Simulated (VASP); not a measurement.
A run of VASP 6.6.1 is set up as follows.

The input INCAR:

```
SYSTEM = Ge
  ALGO = Normal
  EDIFF = 1E-6
  ENCUT = 500
  GGA = PS
  GGA_COMPAT = .False.
  ISIF = 2
  ISMEAR = 0
  LASPH = .True.
  LCHARG = .False.
  LREAL = .False.
  LWAVE = .False.
  NBANDS = 21
  NELM = 120
  PREC = Accurate
  SIGMA = 0.1
```

Contents of KPOINTS:

```
k-points
0
Gamma
  12 12 12
  0 0 0
```

Contents of POSCAR:

```
Ge
1.0
    0.0000000000      2.8378824617      2.8378824617
    2.8378824617      0.0000000000      2.8378824617
    2.8378824617      2.8378824617      0.0000000000
Ge
2
Direct
    0.0000000000      0.0000000000      0.0000000000
    0.2500000000      0.2500000000      0.2500000000
```

Potentials or basis: VASP PAW PBE potentials, release 64 (Ge_d).

Command:

```bash
$ cat potpaw_PBE.64/Ge_d/POTCAR > POTCAR
$ mpirun -np 1 vasp_std > vasp.out
```

(1) Estimate the band gap on the k mesh.

(2) Predict the pressure.

Answers

(1) zero (filled and empty bands touch).

(2) -0.5 GPa.

Caveat: semilocal functionals underestimate gaps, and a narrow one can read as zero; the PAW data sets were made with another functional, which shifts forces and pressure a little.

The PBEsol single point behind this (2 atoms in its input) took 94 s on one MPI rank of Intel Xeon 8259CL. The host was shared with other jobs, which can slow a run.
